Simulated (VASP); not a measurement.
## MnB31P32 (a cell with a defect): single point with PBEsol

MnB31P32 (a cell with a defect):

```
B Mn P
1.0
     9.04038    0.00000    0.00000
     0.00000    9.04038    0.00000
     0.00000    0.00000    9.04038
B Mn P
31 1 32
Direct
  0.00026 0.99998 0.00013
  0.00003 0.99972 0.50092
  0.99999 0.50075 0.99988
  0.00016 0.49988 0.50005
  0.50104 0.99973 0.99991
  0.50018 0.99988 0.50005
  0.50017 0.49989 0.00004
  0.25031 0.24996 0.00040
  0.24680 0.24649 0.49966
  0.25031 0.74971 0.00010
  0.24764 0.75256 0.50145
  0.75001 0.25003 0.00008
  0.75294 0.24724 0.50136
  0.75012 0.74979 0.00009
  0.75307 0.75277 0.50053
  0.25030 0.00016 0.25020
  0.25027 0.99986 0.74989
  0.24676 0.49946 0.24665
  0.24754 0.50116 0.75286
  0.75001 0.99987 0.25016
  0.75010 0.99991 0.74999
  0.75291 0.50119 0.24749
  0.75302 0.50035 0.75292
  0.00048 0.24999 0.25016
  0.00019 0.25002 0.74992
  0.00020 0.74972 0.25019
  0.00019 0.74982 0.74996
  0.49978 0.24651 0.24671
  0.50145 0.24730 0.75279
  0.50150 0.75261 0.24746
  0.50067 0.75280 0.75299
  0.49894 0.49869 0.49879
  0.12565 0.12533 0.12556
  0.12408 0.12379 0.62522
  0.12403 0.62504 0.12394
  0.12510 0.62497 0.62521
  0.62533 0.12378 0.12397
  0.62529 0.12481 0.62519
  0.62532 0.62499 0.12499
  0.63376 0.63352 0.63367
  0.37568 0.37537 0.12513
  0.36594 0.36570 0.63427
  0.37528 0.87680 0.12388
  0.37608 0.87538 0.62566
  0.87708 0.37501 0.12389
  0.87567 0.37575 0.62566
  0.87538 0.87506 0.12549
  0.87666 0.87638 0.62546
  0.37566 0.12493 0.37556
  0.37526 0.12368 0.87696
  0.36595 0.63403 0.36580
  0.37605 0.62548 0.87558
  0.87710 0.12365 0.37512
  0.87532 0.12535 0.87523
  0.87570 0.62548 0.37593
  0.87667 0.62530 0.87654
  0.12523 0.37536 0.37555
  0.12400 0.37497 0.87701
  0.12400 0.87676 0.37518
  0.12562 0.87504 0.87525
  0.63442 0.36565 0.36589
  0.62577 0.37576 0.87555
  0.62576 0.87538 0.37594
  0.62562 0.87638 0.87661
```

```json
{
 "Program": "VASP 6.6.1",
 "Task": "single point",
 "Functional": "PBEsol",
 "Potentials or basis": "VASP PAW PBE potentials, release 64 (B, Mn_pv, P)",
 "Cutoff": "420 eV",
 "k mesh": "1 × 1 × 1, shifted",
 "Occupations": "fermi-dirac, width 0.05 eV",
 "Spin": "collinear spin, ferromagnetic start"
}
```

| Item | Value |
| --- | --- |
| Pressure | 2.1 GPa |
| Largest force | 0.286 eV/Å |
| Band gap on the k mesh | 0.99 eV |
| Net moment | 0.00 μB per cell |
| Valence electrons inside the program's atomic spheres | B 1.94, 1.98, 1.95, 1.96 (each value once); Mn 12.38; P 2.57, 2.60, 2.56 (each value once) |

Forces on the atoms (eV/Å):
```
B    0.042  0.041  0.043
B    0.056  0.054 -0.106
B    0.056 -0.106  0.057
B    0.046  0.053  0.057
B   -0.106  0.057  0.055
B    0.055  0.044  0.057
B    0.057  0.053  0.047
B    0.057  0.061  0.028
B    0.110  0.112 -0.031
B    0.062  0.070  0.041
B    0.018  0.096 -0.070
B    0.069  0.063  0.045
B    0.095  0.022 -0.058
B    0.051  0.052  0.052
B    0.030  0.031 -0.078
B    0.057  0.031  0.058
B    0.068  0.046  0.069
B    0.110 -0.031  0.110
B    0.026 -0.057  0.090
B    0.069  0.044  0.066
B    0.050  0.050  0.051
B    0.094 -0.059  0.023
B    0.034 -0.076  0.032
B    0.030  0.058  0.060
B    0.044  0.063  0.067
B    0.043  0.070  0.064
B    0.050  0.049  0.053
B   -0.030  0.109  0.109
B   -0.057  0.021  0.093
B   -0.063  0.094  0.022
B   -0.080  0.029  0.029
Mn   0.168  0.155  0.173
P   -0.050 -0.049 -0.052
P   -0.102 -0.101  0.044
P   -0.093  0.041 -0.098
P   -0.037 -0.035 -0.036
P    0.042 -0.096 -0.100
P   -0.037 -0.039 -0.037
P   -0.038 -0.035 -0.038
P   -0.083 -0.083 -0.084
P   -0.058 -0.057 -0.060
P   -0.036 -0.038  0.018
P    0.039 -0.090 -0.011
P   -0.065 -0.055 -0.084
P   -0.086  0.034 -0.016
P   -0.054 -0.064 -0.088
P   -0.054 -0.054 -0.054
P   -0.013 -0.013  0.052
P   -0.056 -0.058 -0.056
P    0.039 -0.013 -0.086
P   -0.043  0.031 -0.040
P   -0.066 -0.086 -0.056
P   -0.089 -0.009  0.041
P   -0.047 -0.057 -0.050
P   -0.059 -0.086 -0.064
P   -0.017  0.047 -0.019
P   -0.060 -0.058 -0.057
P   -0.016  0.035 -0.085
P   -0.008 -0.089  0.042
P   -0.057 -0.050 -0.054
P    0.017 -0.037 -0.041
P   -0.090 -0.064 -0.054
P   -0.084 -0.056 -0.066
P    0.049 -0.015 -0.018
```

Stress tensor (GPa, compression positive):
```
 2.08 -0.10 -0.11
-0.10  2.08 -0.10
-0.11 -0.10  2.08
```

Levels at points of the mesh, in eV from the valence-band top:
Spin up:
| k point | band 131 | band 132 | band 133 | band 134 | band 135 | band 136 |
| --- | --- | --- | --- | --- | --- | --- |
| (0.25, 0.25, 0.25) | -0.56 | 0.00 | 0.00 | 1.01 | 1.36 | 1.36 |
Spin down:
```csv
k point,band 130,band 131,band 132,band 133,band 134,band 135,band 136,band 137
"(0.25, 0.25, 0.25)",-0.56,-0.56,0.00,0.00,1.01,1.36,1.36,1.73
```

Wall time 40 min on 1 thread of Intel Xeon 8259CL (shared host), peak memory 0.96 GiB.

Caveat: the moments typed at the start vanished in this run; the PAW data sets were made with another functional, which shifts forces and pressure a little.
